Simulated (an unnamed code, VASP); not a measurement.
One calculation of ScInF6, two programs

Contents of INCAR:

```
SYSTEM = ScInF6
ALGO = Normal ; EDIFF = 1E-7
EDIFFG = -0.01 ; ENCUT = 600
GGA = PE ; IBRION = 2
ISIF = 3 ; ISMEAR = 0
LASPH = .TRUE. ; LCHARG = .FALSE.
LREAL = .FALSE. ; LWAVE = .FALSE.
NELM = 100 ; NSW = 100
PREC = Accurate ; SIGMA = 0.02
```

File KPOINTS:

```
k-points
0
G
  6 6 6
  0 0 0
```

File POSCAR:

```
ScInF6
1.0
    0.0000000000      4.1234476504      4.1234476504
    4.1234476504      0.0000000000      4.1234476504
    4.1234476504      4.1234476504      0.0000000000
Sc In F
1 1 6
Direct
    0.5000000000      0.5000000000      0.5000000000
    0.0000000000      0.0000000000      0.0000000000
    0.7458036419      0.2541963581      0.2541963581
    0.2541963581      0.7458036419      0.7458036419
    0.2541963581      0.7458036419      0.2541963581
    0.7458036419      0.2541963581      0.7458036419
    0.2541963581      0.2541963581      0.7458036419
    0.7458036419      0.7458036419      0.2541963581
```

Input for the unnamed code:

```yaml
crystal:
  lattice:
    - [0.0, 4.1234476504, 4.1234476504]
    - [4.1234476504, 0.0, 4.1234476504]
    - [4.1234476504, 4.1234476504, 0.0]
  atoms:
    - { symbol: Sc, position: [0.5, 0.5, 0.5] }
    - { symbol: In, position: [0.0, 0.0, 0.0] }
    - { symbol: F, position: [0.7458036419, 0.2541963581, 0.2541963581] }
    - { symbol: F, position: [0.2541963581, 0.7458036419, 0.7458036419] }
    - { symbol: F, position: [0.2541963581, 0.7458036419, 0.2541963581] }
    - { symbol: F, position: [0.7458036419, 0.2541963581, 0.7458036419] }
    - { symbol: F, position: [0.2541963581, 0.2541963581, 0.7458036419] }
    - { symbol: F, position: [0.7458036419, 0.7458036419, 0.2541963581] }
basis:
  ecutwfc: 420
kpoints:
  mp_grid: { grid: [6, 6, 6] }
hamiltonian:
  xc: pbe
scf:
  occupations: { method: gaussian, width: 0.02 }
output:
  forces: true
  stress: true
  eigenvalues: true
relax:
  adjacent_minimum: "off"
  f_tol: 0.01
  max_steps: 80
  cell: { stress_tol: 0.05 }
```

Alike in both runs: task relaxation of cell and atoms; functional PBE; k mesh 6 × 6 × 6; occupations gaussian, width 0.02 eV; no spin polarisation.

```csv
,VASP,unnamed code
version,VASP 6.6.1,unnamed code
potentials or method,"VASP PAW PBE potentials, release 64 (Sc_sv, In_d, F)","scalar-relativistic, plane waves, PAW"
plane-wave cutoff (eV),600,420
valence electrons in the cell,66,66
```

The unnamed code gave:

| Property | Result |
| --- | --- |
| gap on the k mesh at the Fermi level, each at its own relaxed structure (eV) | 5.75 |
| relaxed volume (Å³/atom) | 17.55 |
| relaxed length of the cell vector where the two differ most in proportion (Å) | 5.834 |

Q: Which values does VASP return?

A: gap on the k mesh at the Fermi level, each at its own relaxed structure (eV): 5.71; relaxed volume (Å³/atom): 17.61; relaxed length of the cell vector where the two differ most in proportion (Å): 5.840.

Time and hardware:

|  | unnamed code | VASP |
| --- | --- | --- |
| wall time | 17 s | not given |
| run on | 1 thread | 1 core |
| processor | Arm Neoverse V1 | Intel Xeon 6975P-C (Granite Rapids) |
| launch command | `dft run input.yaml --threads 1 --pin off --max-ram 2048MiB --backend cpu --events-out ev --progress --plain --runs-dir out` | `mpirun -np 1 vasp_std > vasp.out` |

Each run was timed once on a host shared with other jobs, which can slow it. The unnamed code's time covers its whole relaxation, of 3 steps. The unnamed code was a development build.
